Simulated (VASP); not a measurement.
Wanted: the native input for a VASP 6.6.1 run.

| Item | Value |
| --- | --- |
| Task | single point |
| Functional | PBE |
| Potentials or basis | VASP PAW PBE potentials, release 64 (B, P) |
| Cutoff | 500 eV |
| k mesh | 8 × 8 × 8 |
| Occupations | gaussian, width 0.05 eV |
| Spin | no spin polarisation |
| Dipole correction | no |
| Further INCAR settings | ALGO = Normal; EDIFF = 1e-06; NBANDS = 11 |

The structure of BP lies in POSCAR:

```
BP
1.0
    0.0000000000      2.2690000000      2.2576550000
    2.2690000000      0.0000000000      2.2576550000
    2.2690000000      2.2690000000      0.0000000000
B P
1 1
Direct
    0.0000000000      0.0000000000      0.0000000000
    0.2500000000      0.2500000000      0.2500000000
```

The input as run:

INCAR

```
PREC = Accurate ; ENCUT = 500
EDIFF = 1E-6 ; ISMEAR = 0
SIGMA = 0.05 ; LREAL = False
LASPH = True ; NELM = 120
ALGO = Normal ; ISIF = 2
LWAVE = False ; LCHARG = True
GGA = PE ; LELF = True
LVHAR = True ; NBANDS = 11
GGA_COMPAT = False
```

KPOINTS

```
Automatic mesh
0
Gamma
  8 8 8
```

Potentials or basis: VASP PAW PBE potentials, release 64 (B, P).

Command:

```bash
$ cat potpaw_PBE.64/B/POTCAR potpaw_PBE.64/P/POTCAR > POTCAR
$ mpirun -np 1 vasp_std > vasp.out
```

It gave:

- Pressure: 1.8 GPa
- Band gap on the k mesh: 1.19 eV (least direct gap 3.36 eV)

It took 6 s on 1 thread of Intel Xeon 8481C, on a shared host, peak memory 0.14 GiB.
